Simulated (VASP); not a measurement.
Wanted: the native input for a VASP 6.6.1 run.

```yaml
Task: single point
Functional: PBE
Potentials_or_basis: VASP PAW PBE potentials, release 64 (K_sv)
Cutoff: 520 eV
k_mesh: 8 × 8 × 3
Occupations: fermi-dirac, width 0.1 eV
Spin: no spin polarisation
Dipole_correction: no
Further_INCAR_settings: ALGO = Normal; EDIFF = 1e-06; NBANDS = 26
```

The structure of K lies in POSCAR:

```
K
1.0
    4.5854600357      0.0000000000      0.0000000000
   -2.2927300178      3.9711248789      0.0000000000
    0.0000000000      0.0000000000     14.9027451160
K
4
Direct
    0.0000000000      0.0000000000      0.0000000000
    0.0000000000      0.0000000000      0.5000000000
    0.3333333333      0.6666666667      0.2500000000
    0.6666666667      0.3333333333      0.7500000000
```

This isn't the form of K at room conditions, which is bcc.

These files were run (other wordings do the same):

INCAR

```
SYSTEM = K
ALGO     = Normal         ! electronic algorithm
EDIFF    = 1E-6           ! SCF threshold, eV
ENCUT    = 520            ! plane-wave cutoff, eV
GGA      = PE             ! functional
ISIF     = 2              ! what is computed and relaxed
ISMEAR   = -1             ! smearing method
LASPH    = .True.         ! aspherical terms in the spheres
LCHARG   = .False.        ! write CHGCAR
LREAL    = .False.        ! projectors in reciprocal space
LWAVE    = .False.        ! write WAVECAR
NBANDS   = 26             ! bands
NELM     = 80             ! most SCF steps
PREC     = Accurate       ! precision mode
SIGMA    = 0.1            ! smearing width, eV
```

KPOINTS

```
k-points
0
Gamma
  8 8 3
  0 0 0
```

Potentials or basis: VASP PAW PBE potentials, release 64 (K_sv).

Run with:

```sh
$ cat potpaw_PBE.64/K_sv/POTCAR > POTCAR
$ mpirun -np 1 vasp_std > vasp.out
```

Results of the run:

The pressure is 0.4 GPa. The band gap on the k mesh is zero (bands 18 and 19 overlap by 2.15 eV).

It took 57 s on 1 thread of Intel(R) Xeon(R) 6975P-C (Granite Rapids), on a shared host, peak memory 0.4 GiB.
